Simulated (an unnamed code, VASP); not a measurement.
**Two plane-wave programs on Hf4Si4GeO16**

```
CELL_PARAMETERS angstrom
6.57250 0.00000 0.00000
0.00000 6.57250 0.00000
0.00000 0.00000 5.96320
ATOMIC_POSITIONS crystal
Hf 0.99816 0.49982 0.25633
Hf 0.01886 0.00760 0.00699
Hf 0.50193 0.01788 0.74757
Hf 0.48302 0.49890 0.51412
Si 0.53517 0.02459 0.22943
Si 0.03498 0.01378 0.49743
Si 0.98200 0.49418 0.76160
Si 0.48993 0.50367 0.00273
O 0.44651 0.32930 0.81443
O 0.69919 0.07770 0.01445
O 0.02634 0.19369 0.31870
O 0.33890 0.00520 0.06329
O 0.49003 0.18930 0.43049
O 0.18602 0.01930 0.70462
O 0.44285 0.82089 0.45366
O 0.31143 0.51502 0.19073
O 0.06610 0.83301 0.31152
O 0.16052 0.52089 0.57442
O 0.51465 0.69563 0.83206
O 0.79583 0.41954 0.60624
O 0.97367 0.69026 0.93559
O 0.67992 0.46074 0.16854
O 0.02749 0.32030 0.94775
O 0.82098 0.97073 0.63406
Ge 0.73480 0.78676 0.37997
```

Alike in both runs: functional PBE; k mesh 2 × 2 × 2; occupations fermi-dirac, width 0.02 eV; no spin polarisation.

The unnamed code relaxed the structure, and its values are those at the end. VASP's run is a single point on that final structure, the one shown.

```csv
,VASP,unnamed code
version,VASP 6.6.1,unnamed code
potentials or method,"VASP PAW PBE potentials, release 64 (Hf_pv, Si, O, Ge_d)","scalar-relativistic, plane waves, PAW"
plane-wave cutoff (eV),520,420
valence electrons in the cell,166,230
```

The unnamed code gave:

- rms of the force components (eV/Å): 0.027

Task: What did VASP give for the same quantities?

Result: rms of the force components (eV/Å): 0.099.

VASP's potentials hold 166 valence electrons a cell and the unnamed code's 230, so a difference there can come from the potentials and not from the codes.

The k mesh is coarse, so the values compare programs but aren't converged. Spin-orbit coupling is off throughout.

How long it took:

- unnamed code: 166 s of wall time on 2 threads of an Arm Neoverse V1, started by `dft run input.yaml --threads 2 --pin off --max-ram 5120MiB --backend cpu --events-out ev --progress --plain --runs-dir out`.

Each run was timed once on a host shared with other jobs, which can slow it. The unnamed code's time covers its whole relaxation, of 17 steps. The unnamed code was a development build.
